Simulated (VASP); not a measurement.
# GaP (F-43m) in VASP: a series of runs

Runs on GaP. Level: PBE. Tasks: single point.

Program: VASP 6.6.1. These are calculated values, not measurements. Logs are shortened: lines on timing, memory, paths and dates and some standing lists are left out, and cuts for length are marked.

## 1. The cell of the first run

The structure is cubic, space group F-43m (No. 216). The conventional cell has a = 5.451 Å, b = 5.451 Å, c = 5.451 Å, α = 90.00°, β = 90.00°, γ = 90.00°. Within 3.1 Å of Ga (site symmetry -43m) lie 4 P at 2.36 Å. Within 3.1 Å of P (site symmetry -43m) lie 4 Ga at 2.36 Å.

## 2. Single point, PBE

The input, INCAR:

```
SYSTEM = GaP
PREC = Accurate
ENCUT = 500
EDIFF = 1E-6
ISMEAR = 0
SIGMA = 0.01
LREAL = .FALSE.
LASPH = .TRUE.
NELM = 120
ALGO = Normal
ISIF = 2
LWAVE = .FALSE.
LCHARG = .FALSE.
GGA = PE
NBANDS = 16
GGA_COMPAT = .FALSE.
```

The input, KPOINTS:

```
Automatic mesh
0
G
  8 8 8
  0 0 0
```

The input, POSCAR:

```
GaP
1.0
    0.0000000000      2.7253992957      2.7253992957
    2.7253992957      0.0000000000      2.7253992957
    2.7253992957      2.7253992957      0.0000000000
Ga P
1 1
Direct
    0.0000000000      0.0000000000      0.0000000000
    0.2500000000      0.2500000000      0.2500000000
```

Potentials or basis: VASP PAW PBE potentials, release 64 (Ga_d, P).

Run with:

```
$ cat potpaw_PBE.64/Ga_d/POTCAR potpaw_PBE.64/P/POTCAR > POTCAR
$ mpirun -np 1 vasp_std > vasp.out
```

OUTCAR:

```text
SYSTEM = GaP
   PREC = Accurate
   ENCUT = 500
   EDIFF = 1E-6
   ISMEAR = 0
   LREAL = .FALSE.
   LASPH = .TRUE.
   NELM = 120
   ISIF = 2
   GGA = PE

 ion  position               nearest neighbor table
   1  0.000  0.000  0.000-   2 2.36   2 2.36   2 2.36   2 2.36
   2  0.250  0.250  0.250-   1 2.36   1 2.36   1 2.36   1 2.36

  LATTYP: Found a face centered cubic cell.
 ALAT       =     5.4507985914

  Lattice vectors:

 A1 = (   0.0000000000,   2.7253992957,   2.7253992957)
 A2 = (   2.7253992957,   0.0000000000,   2.7253992957)
 A3 = (   2.7253992957,   2.7253992957,   0.0000000000)

Analysis of symmetry for initial positions (statically):
=====================================================================
 Subroutine PRICEL returns:
 Original cell was already a primitive cell.

 Routine SETGRP: Setting up the symmetry group for a
 face centered cubic supercell.

 Subroutine GETGRP returns: Found 24 space group operations
 (whereof 24 operations were pure point group operations)
 out of a pool of 48 trial point group operations.

The static configuration has the point symmetry T_d .

Analysis of symmetry for dynamics (positions and initial velocities):
=====================================================================
 Subroutine PRICEL returns:
 Original cell was already a primitive cell.

 Routine SETGRP: Setting up the symmetry group for a
 face centered cubic supercell.

 Subroutine GETGRP returns: Found 24 space group operations
 (whereof 24 operations were pure point group operations)
 out of a pool of 48 trial point group operations.

The dynamic configuration has the point symmetry T_d .

 Subroutine INISYM returns: Found 24 space group operations
 (whereof 24 operations are pure point group operations),
 and found     1 'primitive' translations

----------------------------------------------------------------------------------------

                                     Primitive cell

  volume of cell :      40.4874

  direct lattice vectors                    reciprocal lattice vectors
     0.000000000  2.725399296  2.725399296    -0.183459356  0.183459356  0.183459356
     2.725399296  0.000000000  2.725399296     0.183459356 -0.183459356  0.183459356
     2.725399296  2.725399296  0.000000000     0.183459356  0.183459356 -0.183459356

  length of vectors
     3.854296647  3.854296647  3.854296647     0.317760926  0.317760926  0.317760926

  position of ions in fractional coordinates (direct lattice)
     0.000000000  0.000000000  0.000000000
     0.250000000  0.250000000  0.250000000

  ion indices of the primitive-cell ions
   primitive index   ion index
                 1           1
                 2           2

----------------------------------------------------------------------------------------

 KPOINTS: Automatic mesh

Automatic generation of k-mesh.
 Grid dimensions read from file:
 generate k-points for:    8    8    8

 Generating k-lattice:

  Cartesian coordinates                     Fractional coordinates (reciprocal lattice)
    -0.022932420  0.022932420  0.022932420     0.125000000  0.000000000  0.000000000
     0.022932420 -0.022932420  0.022932420     0.000000000  0.125000000  0.000000000
     0.022932420  0.022932420 -0.022932420     0.000000000  0.000000000  0.125000000

  Length of vectors
     0.039720116  0.039720116  0.039720116

  Shift w.r.t. Gamma in fractional coordinates (k-lattice)
     0.000000000  0.000000000  0.000000000

 Subroutine IBZKPT returns following result:
 ===========================================

 Found     29 irreducible k-points:

 Following reciprocal coordinates:
            Coordinates               Weight
  0.000000  0.000000  0.000000      1.000000
  0.125000  0.000000  0.000000      8.000000
  0.250000  0.000000  0.000000      8.000000
  0.375000  0.000000  0.000000      8.000000
  0.500000  0.000000  0.000000      4.000000
  0.125000  0.125000  0.000000      6.000000
[... 16 lines left out ...]
  0.500000  0.250000  0.125000     48.000000
 -0.375000  0.250000  0.125000     24.000000
 [... further k-points ...]
   k-points           NKPTS =     29   k-points in BZ     NKDIM =     29   number of bands    NBANDS=     16
   number of dos      NEDOS =    301   number of ions     NIONS =      2
   total plane-waves  NPLWV =  21952
   dimension x,y,z NGX =    28 NGY =   28 NGZ =   28
   dimension x,y,z NGXF=    56 NGYF=   56 NGZF=   56
   ions per type =               1   1
   NGX,Y,Z   is equivalent  to a cutoff of  12.08, 12.08, 12.08 a.u.
   NGXF,Y,Z  is equivalent  to a cutoff of  24.15, 24.15, 24.15 a.u.
 SYSTEM =  GaP
   PREC   = accura    normal or accurate (medium, high low for compatibility)
   ISTART =      0    job   : 0-new  1-cont  2-samecut
   ICHARG =      2    charge: 1-file 2-atom 10-const
   ISPIN  =      1    spin polarized calculation?
   LNONCOLLINEAR =      F non collinear calculations
   LSORBIT =      F    spin-orbit coupling
   LASPH  =      T    aspherical Exc in radial PAW
   ENCUT  =  500.0 eV  36.75 Ry    6.06 a.u.   7.03  7.03  7.03*2*pi/ulx,y,z
   NELM   =    120;   NELMIN=  2; NELMDL= -5     # of ELM steps
   EDIFF  = 0.1E-05   stopping-criterion for ELM
   LREAL  =      F    real-space projection
   EDIFFG = 0.1E-04   stopping-criterion for IOM
   NSW    =      0    number of steps for IOM
   IBRION =     -1    ionic relax: 0-MD 1-quasi-New 2-CG
   NFREE  =      0    steps in history (QN), initial steepest desc. (CG)
   ISIF   =      2    stress and relaxation
   ISYM   =      2    0-nonsym 1-usesym 2-fastsym
   POTIM  = 0.5000    time-step for ionic-motion
   TEBEG  =    0.0;   TEEND  =   0.0 temperature during run
   PSTRESS=    0.0 pullay stress
   NELECT =      18.0000    total number of electrons
   NUPDOWN=      -1.0000    fix difference up-down
   EMIN   =  10.00;   EMAX   =-10.00  energy-range for DOS
   EFERMI =   0.00;   METHOD = LEGACY
   ISMEAR =     0;   SIGMA  =   0.01  broadening in eV -4-tet -1-fermi 0-gaus
   EFERMI_NEDOS =   21; number of points for ismear=-14 and -15
   IALGO  =     38    algorithm
   IMIX   =      4    mixing-type and parameters
     AMIX     =   0.40;   BMIX     =  1.00
     AMIX_MAG =   1.60;   BMIX_MAG =  1.00
  volume/ion in A,a.u.               =      20.24       136.61
  Fermi-wavevector in a.u.,A,eV,Ry     =   1.249469  2.361154 21.241049  1.561173
  Thomas-Fermi vector in A             =   2.383508
   LORBIT       =      0    0 simple, 1 ext, 2 COOP (PROOUT), +10 PAW based schemes
   GGA     = PE    functional components
   LHFCALC =     F    Hartree Fock is set to
   AEXX    =    0.0000 exact exchange contribution
   IVDW    =     0    specifies the selected vdW correction
   LEPSILON=     F    determine dielectric tensor
   LRPA    =     F    only Hartree local field effects (RPA)
 non-spin polarized calculation
 Gauss-broadening in eV      SIGMA  =   0.01
  energy-cutoff  :      500.00
  volume of cell :       40.49
 maximum number of plane-waves:      1056
   NGX = 13   NGY = 13   NGZ = 13

 number of electron      18.0000016 magnetization

 Free energy of the ion-electron system (eV)
  ---------------------------------------------------
  ext. energy  EPLUGINS =         0.00000000
  ---------------------------------------------------
  free energy    TOTEN  =        -9.11611404 eV

  energy without entropy =       -9.11611404  energy(sigma->0) =       -9.11611404

 E-fermi :   4.7728     XC(G=0):  -9.8323

 val. band max:        4.6506313348   @ k =   0.0000   0.0000   0.0000
 cond. band min:       6.2926489576   @ k =   0.3750   0.3750   0.0000
 fundamental gap:      1.6420176227
 Fermi energy:         4.7728470957

 k-point     1 :       0.0000    0.0000    0.0000
  band No.  band energies     occupation
      1      -9.9000      2.00000
      2      -9.9000      2.00000
      3      -9.9000      2.00000
      4      -9.8003      2.00000
      5      -9.8003      2.00000
      6      -7.8399      2.00000
[... 8 lines left out ...]
     15      14.4379      0.00000
     16      14.4379      0.00000

 k-point     2 :       0.1250    0.0000    0.0000
  band No.  band energies     occupation
      1      -9.9137      2.00000
      2      -9.8953      2.00000
      3      -9.8953      2.00000
      4      -9.8004      2.00000
      5      -9.8004      2.00000
      6      -7.6375      2.00000
[... 8 lines left out ...]
     15      13.8154      0.00000
     16      14.3520      0.00000

 k-point     3 :       0.2500    0.0000    0.0000
  band No.  band energies     occupation
      1      -9.9438      2.00000
      2      -9.8853      2.00000
      3      -9.8853      2.00000
      4      -9.7991      2.00000
      5      -9.7991      2.00000
      6      -7.0642      2.00000
[... 8 lines left out ...]
     15      13.6328      0.00000
     16      14.5790      0.00000

 k-point     4 :       0.3750    0.0000    0.0000
  band No.  band energies     occupation
      1      -9.9709      2.00000
      2      -9.8776      2.00000
      3      -9.8776      2.00000
      4      -9.7953      2.00000
      5      -9.7953      2.00000
      6      -6.2645      2.00000
[... 8 lines left out ...]
     15      14.8297      0.00000
     16      14.8297      0.00000
[... 324 lines left out ...]
 k-point    22 :       0.3750    0.2500    0.1250
  band No.  band energies     occupation
      1      -9.9670      2.00000
      2      -9.8733      2.00000
      3      -9.8694      2.00000
      4      -9.8111      2.00000
      5      -9.7913      2.00000
      6      -6.5765      2.00000
[... 8 lines left out ...]
     15      15.7717      0.00000
     16      17.0730      0.00000

 k-point    23 :       0.5000    0.2500    0.1250
  band No.  band energies     occupation
      1      -9.9824      2.00000
      2      -9.8696      2.00000
      3      -9.8603      2.00000
      4      -9.8090      2.00000
      5      -9.7914      2.00000
      6      -5.8232      2.00000
[... 8 lines left out ...]
     15      16.1940      0.00000
     16      17.4845      0.00000

 k-point    24 :      -0.3750    0.2500    0.1250
  band No.  band energies     occupation
      1      -9.9880      2.00000
      2      -9.8691      2.00000
      3      -9.8570      2.00000
      4      -9.8054      2.00000
      5      -9.7930      2.00000
      6      -5.3687      2.00000
[... 8 lines left out ...]
     15      16.6551      0.00000
     16      17.1594      0.00000

 [... further k-points ...]
[... 5 lines left out ...]
  --------------------------------------------------------------------------------------
  -------------------------------------------------------------------------------------
  Total        0.6060113      0.6060113      0.6060113      0.0000000      0.0000000      0.0000000
  in kB       23.9811986     23.9811986     23.9811986      0.0000000      0.0000000      0.0000000
  external PRESSURE =      23.9811986 kB  Pullay stress =       0.0000000 kB

 VOLUME and BASIS-vectors are now :
 -----------------------------------------------------------------------------
  energy-cutoff  :      500.00
  volume of cell :       40.49
      direct lattice vectors                 reciprocal lattice vectors
     0.000000000  2.725399296  2.725399296    -0.183459356  0.183459356  0.183459356
     2.725399296  0.000000000  2.725399296     0.183459356 -0.183459356  0.183459356
     2.725399296  2.725399296  0.000000000     0.183459356  0.183459356 -0.183459356

 POSITION                                       TOTAL-FORCE (eV/Angst)
 -----------------------------------------------------------------------------------
      0.00000      0.00000      0.00000        -0.000000     -0.000000     -0.000000
      1.36270      1.36270      1.36270         0.000000      0.000000      0.000000
 -----------------------------------------------------------------------------------
    total drift:                                0.000001      0.000001      0.000001

  FREE ENERGIE OF THE ION-ELECTRON SYSTEM (eV)
  ---------------------------------------------------
  free  energy   TOTEN  =        -9.1161140423 eV

  energy  without entropy=       -9.1161140423  energy(sigma->0) =       -9.11611404
```

Wall time 14 s (1 thread of Intel Xeon 8481C, shared host); peak memory 0.16 GiB.

Results:

```yaml
Free_energy: -9.1161 eV
Pressure: 2.4 GPa
Band_gap_on_the_k_mesh: 1.64 eV (least direct gap 1.82 eV)
```

A k mesh can miss the band edges.

## 3. Single point, PBE

The input, INCAR:

```
SYSTEM = GaP
  PREC = Accurate
  ENCUT = 500
  EDIFF = 1E-6
  ISMEAR = 0
  SIGMA = 0.01
  LREAL = .False.
  LASPH = .True.
  NELM = 120
  ALGO = Normal
  ISIF = 2
  LWAVE = .False.
  LCHARG = .True.
  GGA = PE
  LELF = .True.
  LVHAR = .True.
  NBANDS = 16
  GGA_COMPAT = .False.
```

The input, KPOINTS:

```
regular mesh
0
Gamma
  4 4 4
  0 0 0
```

POSCAR is that of step 2.

Potentials or basis: VASP PAW PBE potentials, release 64 (Ga_d, P).

Run with:

```
$ cat potpaw_PBE.64/Ga_d/POTCAR potpaw_PBE.64/P/POTCAR > POTCAR
$ mpirun -np 1 vasp_std > vasp.out
```

Wall time 4.9 s (1 thread of Intel Xeon 8481C, shared host); peak memory 0.15 GiB.

Results (log left out):

```yaml
Free_energy: -8.9761 eV
Pressure: 2.8 GPa
Band_gap_on_the_k_mesh: 1.63 eV (least direct gap 1.82 eV)
```

Levels at points of the mesh, in eV from the valence-band top:
```
           k point  band 7  band 8  band 9  band 10  band 11  band 12
(0.00, 0.00, 0.00)    0.00    0.00    0.00     1.82     3.86     3.86
(0.50, 0.00, 0.00)   -6.65   -1.12   -1.12     1.65     4.69     4.69
(0.50, 0.50, 0.00)   -6.78   -2.69   -2.69     1.63     1.80    10.58
```

Caveat: the k points lie up to 0.50 Å⁻¹ apart. A k mesh can miss the band edges.
